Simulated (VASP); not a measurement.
A run of VASP 6.6.1 is set up as follows.

The input INCAR:

```
SYSTEM = PbS
ALGO = Normal
EDIFF = 1E-6
ENCUT = 520
GGA = PE
ISIF = 2
ISMEAR = -1
IVDW = 13
LASPH = .True.
LCHARG = .True.
LELF = .True.
LREAL = .False.
LVHAR = .True.
LWAVE = .False.
NBANDS = 17
NELM = 80
PREC = Accurate
SIGMA = 0.05
```

The input KPOINTS:

```
k-points
0
Gamma
  8 8 7
  0 0 0
```

The input POSCAR:

```
PbS
1.0
    4.0121391765      0.0000000000      0.0000000000
   -2.0060695882      3.4746144504      0.0000000000
    0.0000000000      0.0000000000      3.7713767216
Pb S
1 1
Direct
    0.0000000000      0.0000000000      0.0000000000
    0.6666666667      0.3333333333      0.5000000000
```

Potentials or basis: VASP PAW PBE potentials, release 64 (Pb_d, S).

The run is started by

```console
$ cat potpaw_PBE.64/Pb_d/POTCAR potpaw_PBE.64/S/POTCAR > POTCAR
$ mpirun -np 1 vasp_std > vasp.out
```

Question: What does it give for the dispersion energy per atom?

Answer: -0.375 eV.

Question: Predict the pressure.

Answer: -0.1 GPa.

Caveat: pairwise dispersion overbinds metals, which lowers pressure and volume.

The PBE+D4 single point behind this (2 atoms in its input) took 25 s of wall time on one MPI rank of Intel Xeon Platinum 8488C (Sapphire Rapids). The host was shared with other jobs, which can slow a run.
